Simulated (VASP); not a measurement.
# I (Fm-3m) in VASP: notebook

The runs below take I through single point, relaxation of cell and atoms, with LDA.

Program: VASP 6.6.1. These are calculated values, not measurements. Logs are shortened: lines on timing, memory, paths and dates and some standing lists are left out, and cuts for length are marked.

### Step 1. The cell of the first run

It takes space group Fm-3m (No. 225, cubic). Conventional cell: a = 4.808 Å, b = 4.808 Å, c = 4.808 Å, α = 90.00°, β = 90.00°, γ = 90.00°. Within 4.5 Å of I (site symmetry m-3m) lie 12 I at 3.40 Å.

### Step 2. Single point, LDA (27.79 Å³/atom)

Input file INCAR:

```
SYSTEM = I
PREC = Accurate
ENCUT = 500
EDIFF = 1E-6
ISMEAR = -1
SIGMA = 0.05
LREAL = .False.
LASPH = .True.
NELM = 120
ALGO = Normal
ISIF = 2
LWAVE = .False.
LCHARG = .False.
NBANDS = 10
GGA_COMPAT = .False.
```

Input file KPOINTS:

```
regular mesh
0
Gamma
  13 13 13
  0 0 0
```

Input file POSCAR:

```
I
1.0
    0.0000000000      2.4040914863      2.4040914863
    2.4040914863      0.0000000000      2.4040914863
    2.4040914863      2.4040914863      0.0000000000
I
1
Direct
    0.0000000000      0.0000000000      0.0000000000
```

Potentials or basis: VASP PAW LDA potentials, release 64 (I).

Started as:

```sh
> cat potpaw_LDA.64/I/POTCAR > POTCAR
> mpirun -np 1 vasp_std > vasp.out
```

OUTCAR:

```text
SYSTEM = I
   PREC = Accurate
   ENCUT = 500
   EDIFF = 1E-6
   ISMEAR = -1
   LREAL = .False.
   LASPH = .True.
   NELM = 120
   ISIF = 2

 ion  position               nearest neighbor table
   1  0.000  0.000  0.000-

  LATTYP: Found a face centered cubic cell.
 ALAT       =     4.8081829726

  Lattice vectors:

 A1 = (   0.0000000000,   2.4040914863,   2.4040914863)
 A2 = (   2.4040914863,   0.0000000000,   2.4040914863)
 A3 = (   2.4040914863,   2.4040914863,   0.0000000000)

Analysis of symmetry for initial positions (statically):
=====================================================================
 Subroutine PRICEL returns:
 Original cell was already a primitive cell.

 Routine SETGRP: Setting up the symmetry group for a
 face centered cubic supercell.

 Subroutine GETGRP returns: Found 48 space group operations
 (whereof 48 operations were pure point group operations)
 out of a pool of 48 trial point group operations.

The static configuration has the point symmetry O_h .

Analysis of symmetry for dynamics (positions and initial velocities):
=====================================================================
 Subroutine PRICEL returns:
 Original cell was already a primitive cell.

 Routine SETGRP: Setting up the symmetry group for a
 face centered cubic supercell.

 Subroutine GETGRP returns: Found 48 space group operations
 (whereof 48 operations were pure point group operations)
 out of a pool of 48 trial point group operations.

The dynamic configuration has the point symmetry O_h .

 Subroutine INISYM returns: Found 48 space group operations
 (whereof 48 operations are pure point group operations),
 and found     1 'primitive' translations

----------------------------------------------------------------------------------------

                                     Primitive cell

  volume of cell :      27.7896

  direct lattice vectors                    reciprocal lattice vectors
     0.000000000  2.404091486  2.404091486    -0.207978774  0.207978774  0.207978774
     2.404091486  0.000000000  2.404091486     0.207978774 -0.207978774  0.207978774
     2.404091486  2.404091486  0.000000000     0.207978774  0.207978774 -0.207978774

  length of vectors
     3.399898785  3.399898785  3.399898785     0.360229804  0.360229804  0.360229804

  position of ions in fractional coordinates (direct lattice)
     0.000000000  0.000000000  0.000000000

  ion indices of the primitive-cell ions
   primitive index   ion index
                 1           1

----------------------------------------------------------------------------------------

 KPOINTS: regular mesh

Automatic generation of k-mesh.
 Grid dimensions read from file:
 generate k-points for:   13   13   13

 Generating k-lattice:

  Cartesian coordinates                     Fractional coordinates (reciprocal lattice)
    -0.015998367  0.015998367  0.015998367     0.076923077  0.000000000  0.000000000
     0.015998367 -0.015998367  0.015998367     0.000000000  0.076923077  0.000000000
     0.015998367  0.015998367 -0.015998367     0.000000000  0.000000000  0.076923077

  Length of vectors
     0.027709985  0.027709985  0.027709985

  Shift w.r.t. Gamma in fractional coordinates (k-lattice)
     0.000000000  0.000000000  0.000000000

 Subroutine IBZKPT returns following result:
 ===========================================

 Found     84 irreducible k-points:

 Following reciprocal coordinates:
            Coordinates               Weight
  0.000000  0.000000  0.000000      1.000000
  0.076923  0.000000  0.000000      8.000000
  0.153846  0.000000  0.000000      8.000000
  0.230769  0.000000  0.000000      8.000000
  0.307692  0.000000  0.000000      8.000000
  0.384615  0.000000  0.000000      8.000000
[... 16 lines left out ...]
  0.384615  0.153846  0.000000     24.000000
  0.461538  0.153846  0.000000     24.000000
 [... further k-points ...]
   k-points           NKPTS =     84   k-points in BZ     NKDIM =     84   number of bands    NBANDS=     10
   number of dos      NEDOS =    301   number of ions     NIONS =      1
   total plane-waves  NPLWV =  21952
   dimension x,y,z NGX =    28 NGY =   28 NGZ =   28
   dimension x,y,z NGXF=    56 NGYF=   56 NGZF=   56
   ions per type =               1
   NGX,Y,Z   is equivalent  to a cutoff of  13.69, 13.69, 13.69 a.u.
   NGXF,Y,Z  is equivalent  to a cutoff of  27.38, 27.38, 27.38 a.u.
 SYSTEM =  I
   PREC   = accura    normal or accurate (medium, high low for compatibility)
   ISTART =      0    job   : 0-new  1-cont  2-samecut
   ICHARG =      2    charge: 1-file 2-atom 10-const
   ISPIN  =      1    spin polarized calculation?
   LNONCOLLINEAR =      F non collinear calculations
   LSORBIT =      F    spin-orbit coupling
   LASPH  =      T    aspherical Exc in radial PAW
   ENCUT  =  500.0 eV  36.75 Ry    6.06 a.u.   6.20  6.20  6.20*2*pi/ulx,y,z
   NELM   =    120;   NELMIN=  2; NELMDL= -5     # of ELM steps
   EDIFF  = 0.1E-05   stopping-criterion for ELM
   LREAL  =      F    real-space projection
   EDIFFG = 0.1E-04   stopping-criterion for IOM
   NSW    =      0    number of steps for IOM
   IBRION =     -1    ionic relax: 0-MD 1-quasi-New 2-CG
   NFREE  =      0    steps in history (QN), initial steepest desc. (CG)
   ISIF   =      2    stress and relaxation
   ISYM   =      2    0-nonsym 1-usesym 2-fastsym
   POTIM  = 0.5000    time-step for ionic-motion
   TEBEG  =    0.0;   TEEND  =   0.0 temperature during run
   PSTRESS=    0.0 pullay stress
   NELECT =       7.0000    total number of electrons
   NUPDOWN=      -1.0000    fix difference up-down
   EMIN   =  10.00;   EMAX   =-10.00  energy-range for DOS
   EFERMI =   0.00;   METHOD = LEGACY
   ISMEAR =    -1;   SIGMA  =   0.05  broadening in eV -4-tet -1-fermi 0-gaus
   EFERMI_NEDOS =   21; number of points for ismear=-14 and -15
   IALGO  =     38    algorithm
   IMIX   =      4    mixing-type and parameters
     AMIX     =   0.40;   BMIX     =  1.00
     AMIX_MAG =   1.60;   BMIX_MAG =  1.00
  volume/ion in A,a.u.               =      27.79       187.53
  Fermi-wavevector in a.u.,A,eV,Ry     =   1.033903  1.953794 14.544025  1.068956
  Thomas-Fermi vector in A             =   2.168172
   LORBIT       =      0    0 simple, 1 ext, 2 COOP (PROOUT), +10 PAW based schemes
   GGA     = CA    functional components
   LHFCALC =     F    Hartree Fock is set to
   AEXX    =    0.0000 exact exchange contribution
   IVDW    =     0    specifies the selected vdW correction
   LEPSILON=     F    determine dielectric tensor
   LRPA    =     F    only Hartree local field effects (RPA)
 non-spin polarized calculation
  energy-cutoff  :      500.00
  volume of cell :       27.79
 maximum number of plane-waves:       725
 NGX is ok and might be reduce to    28

 number of electron       7.0000000 magnetization

 Free energy of the ion-electron system (eV)
  ---------------------------------------------------
  ext. energy  EPLUGINS =         0.00000000
  ---------------------------------------------------
  free energy    TOTEN  =        -1.65127916 eV

  energy without entropy =       -1.64366153  energy(sigma->0) =       -1.64747034

 E-fermi :   7.5969     XC(G=0): -10.3946

 val. band max:        7.5539513510   @ k =  -0.4615   0.1538   0.0000
 cond. band min:       7.6475282958   @ k =   0.4615   0.0769   0.0000
 fundamental gap:      0.0935769448
 Fermi energy:         7.5968656106

 k-point     1 :       0.0000    0.0000    0.0000
  band No.  band energies     occupation
      1      -7.5782      2.00000
      2       9.1655      0.00000
      3       9.1655      0.00000
      4       9.1655      0.00000
      5      16.2713      0.00000
      6      17.2048      0.00000
      7      17.2048      0.00000
      8      17.2048      0.00000
      9      18.7846      0.00000
     10      21.8464      0.00000

 k-point     2 :       0.0769    0.0000    0.0000
  band No.  band energies     occupation
      1      -7.4854      2.00000
      2       8.4655      0.00000
      3       9.0856      0.00000
      4       9.0856      0.00000
      5      16.3491      0.00000
      6      17.0528      0.00000
      7      17.3761      0.00000
      8      17.3761      0.00000
      9      19.8585      0.00000
     10      20.9670      0.00000

 k-point     3 :       0.1538    0.0000    0.0000
  band No.  band energies     occupation
      1      -7.2128      2.00000
      2       6.9015      2.00000
      3       8.8789      0.00000
      4       8.8789      0.00000
      5      15.5989      0.00000
      6      17.7155      0.00000
      7      17.7155      0.00000
      8      18.3025      0.00000
      9      20.1376      0.00000
     10      20.1376      0.00000

 k-point     4 :       0.2308    0.0000    0.0000
  band No.  band energies     occupation
      1      -6.7796      2.00000
      2       5.1259      2.00000
      3       8.6171      0.00000
      4       8.6171      0.00000
      5      14.9901      0.00000
      6      17.6481      0.00000
      7      17.6481      0.00000
      8      19.5746      0.00000
      9      20.2794      0.00000
     10      20.2800      0.00000

 k-point     5 :       0.3077    0.0000    0.0000
  band No.  band energies     occupation
      1      -6.2305      2.00000
      2       3.4592      2.00000
      3       8.3687      0.00000
      4       8.3687      0.00000
      5      14.5743      0.00000
      6      17.1758      0.00000
      7      17.1758      0.00000
      8      19.0553      0.00000
      9      21.3581      0.00000
     10      21.3581      0.00000

 k-point     6 :       0.3846    0.0000    0.0000
  band No.  band energies     occupation
      1      -5.6630      2.00000
      2       2.1089      2.00000
      3       8.1809      0.00002
      4       8.1809      0.00002
      5      14.3232      0.00000
      6      16.7503      0.00000
      7      16.7503      0.00000
      8      18.4733      0.00000
      9      22.8783      0.00000
     10      22.8784      0.00000
[... 183 lines left out ...]
 k-point    21 :       0.2308    0.1538    0.0000
  band No.  band energies     occupation
      1      -6.7680      2.00000
      2       6.0959      2.00000
      3       7.8202      0.02272
      4       7.9189      0.00319
      5      14.6273      0.00000
      6      15.9576      0.00000
      7      18.6803      0.00000
      8      19.3764      0.00000
      9      21.0833      0.00000
     10      22.1820      0.00000

 k-point    22 :       0.3077    0.1538    0.0000
  band No.  band energies     occupation
      1      -6.3030      2.00000
      2       4.5830      2.00000
      3       7.5371      1.53573
      4       7.5473      1.45875
      5      14.5031      0.00000
      6      15.9019      0.00000
      7      18.4201      0.00000
      8      19.1998      0.00000
      9      22.3239      0.00000
     10      22.7742      0.00000

 k-point    23 :       0.3846    0.1538    0.0000
  band No.  band energies     occupation
      1      -5.7548      2.00000
      2       3.1598      2.00000
      3       7.0628      1.99995
      4       7.4039      1.95872
      5      14.2444      0.00000
      6      16.3550      0.00000
      7      18.6312      0.00000
      8      18.6601      0.00000
      9      21.7595      0.00000
     10      24.0786      0.00000

 k-point    24 :       0.4615    0.1538    0.0000
  band No.  band energies     occupation
      1      -5.2465      2.00000
      2       2.0705      2.00000
      3       6.6199      2.00000
      4       7.4064      1.95664
      5      14.1304      0.00000
      6      16.5023      0.00000
      7      18.0857      0.00000
      8      19.7575      0.00000
      9      21.4290      0.00000
     10      25.6984      0.00000

 [... further k-points ...]

------------------------ aborting loop because EDIFF is reached ----------------------------------------

  FORCE on cell =-STRESS in cart. coord.  units (eV):
  Direction    XX          YY          ZZ          XY          YZ          ZX
  --------------------------------------------------------------------------------------
  -------------------------------------------------------------------------------------
  Total        0.9351721      0.9351721      0.9351721      0.0000000      0.0000000     -0.0000000
  in kB       53.9161849     53.9161849     53.9161849      0.0000000      0.0000000     -0.0000000
  external PRESSURE =      53.9161849 kB  Pullay stress =       0.0000000 kB

 VOLUME and BASIS-vectors are now :
 -----------------------------------------------------------------------------
  energy-cutoff  :      500.00
  volume of cell :       27.79
      direct lattice vectors                 reciprocal lattice vectors
     0.000000000  2.404091486  2.404091486    -0.207978774  0.207978774  0.207978774
     2.404091486  0.000000000  2.404091486     0.207978774 -0.207978774  0.207978774
     2.404091486  2.404091486  0.000000000     0.207978774  0.207978774 -0.207978774

 POSITION                                       TOTAL-FORCE (eV/Angst)
 -----------------------------------------------------------------------------------
      0.00000      0.00000      0.00000         0.000000      0.000000      0.000000
 -----------------------------------------------------------------------------------
    total drift:                                0.000000      0.000000      0.000000

  FREE ENERGIE OF THE ION-ELECTRON SYSTEM (eV)
  ---------------------------------------------------
  free  energy   TOTEN  =        -1.6512791604 eV

  energy  without entropy=       -1.6436615263  energy(sigma->0) =       -1.64747034
```

It took 28 s on 1 thread of Intel Xeon 8481C, shared host; peak memory 0.15 GiB.

Results:

```
Free energy            : -1.6513 eV
Pressure               : 5.4 GPa
Band gap on the k mesh : zero (an odd number of electrons rules out a gap without spin polarisation)
```

Levels at points of the mesh, in eV from the Fermi level:
```tsv
k point	band 1	band 2	band 3	band 4	band 5	band 6	band 7	band 8	band 9
(0.00, 0.00, 0.00)	-15.18	1.57	1.57	1.57	8.67	9.61	9.61	9.61	11.19
```

Caveat: the cell stands under pressure; spin-orbit coupling is left out, which moves the levels of the heavy elements; an odd number of electrons without spin polarisation forces a metal; a magnetic or distorted state may lie lower.

### Step 3. Single point, LDA

This run uses another cell than the first one, of 30.95 Å³/atom.

INCAR is that of step 2.

KPOINTS is that of step 2.

Input file POSCAR:

```
I
1.0
    0.0000000000      2.4918709371      2.4918709371
    2.4918709371      0.0000000000      2.4918709371
    2.4918709371      2.4918709371      0.0000000000
I
1
Direct
    0.0000000000      0.0000000000      0.0000000000
```

Potentials or basis: VASP PAW LDA potentials, release 64 (I).

Started as:

```sh
> cat potpaw_LDA.64/I/POTCAR > POTCAR
> mpirun -np 1 vasp_std > vasp.out
```

Run time: 16 s. Hardware: 1 thread of Intel Xeon 8481C, shared host; peak memory 0.15 GiB.

Results (log left out):

* Free energy: -1.6988 eV
* Pressure: -0.1 GPa
* Band gap on the k mesh: zero (an odd number of electrons rules out a gap without spin polarisation)

Levels at points of the mesh, in eV from the Fermi level:
```
           k point  band 2  band 3  band 4  band 5  band 6  band 7
(0.00, 0.00, 0.00)    1.28    1.28    1.28    7.80    9.63    9.63
```

Caveat: spin-orbit coupling is left out, which moves the levels of the heavy elements; an odd number of electrons without spin polarisation forces a metal; a magnetic or distorted state may lie lower.

### Step 4. Single point, LDA

Input file INCAR:

```
SYSTEM = I
ALGO = Normal
EDIFF = 1E-6
ENCUT = 500
GGA = CA
GGA_COMPAT = .False.
ISIF = 2
ISMEAR = -1
LASPH = .True.
LCHARG = .False.
LREAL = .False.
LWAVE = .False.
NBANDS = 10
NELM = 120
PREC = Accurate
SIGMA = 0.05
```

Input file KPOINTS:

```
k-points
0
Gamma
  13 13 13
  0 0 0
```

Input file POSCAR:

```
I
1.0
    0.0000000000      2.4040914863      2.4040914863
    2.4040914863      0.0000000000      2.4040914863
    2.4040914863      2.4040914863      0.0000000000
I
1
Direct
    0.0000000000      0.0000000000      0.0000000000
```

Started as:

```sh
> cat potpaw_LDA.64/I/POTCAR > POTCAR
> mpirun -np 1 vasp_std > vasp.out
```

Wall time 16 s (1 thread of Intel Xeon 8481C, shared host); peak memory 0.15 GiB.

Results (log left out):

```
Free energy            : -1.6513 eV
Pressure               : 5.4 GPa
Band gap on the k mesh : zero (an odd number of electrons rules out a gap without spin polarisation)
```

Levels at points of the mesh, in eV from the Fermi level:
| k point | band 1 | band 2 | band 3 | band 4 | band 5 | band 6 | band 7 | band 8 | band 9 |
| --- | --- | --- | --- | --- | --- | --- | --- | --- | --- |
| (0.00, 0.00, 0.00) | -15.18 | 1.57 | 1.57 | 1.57 | 8.67 | 9.61 | 9.61 | 9.61 | 11.19 |

Caveat: the cell stands under pressure; spin-orbit coupling is left out, which moves the levels of the heavy elements; an odd number of electrons without spin polarisation forces a metal; a magnetic or distorted state may lie lower.

(Continued in part 2 of 2.)

The gap in the log of VASP goes by the Fermi energy; the results here count the filled bands.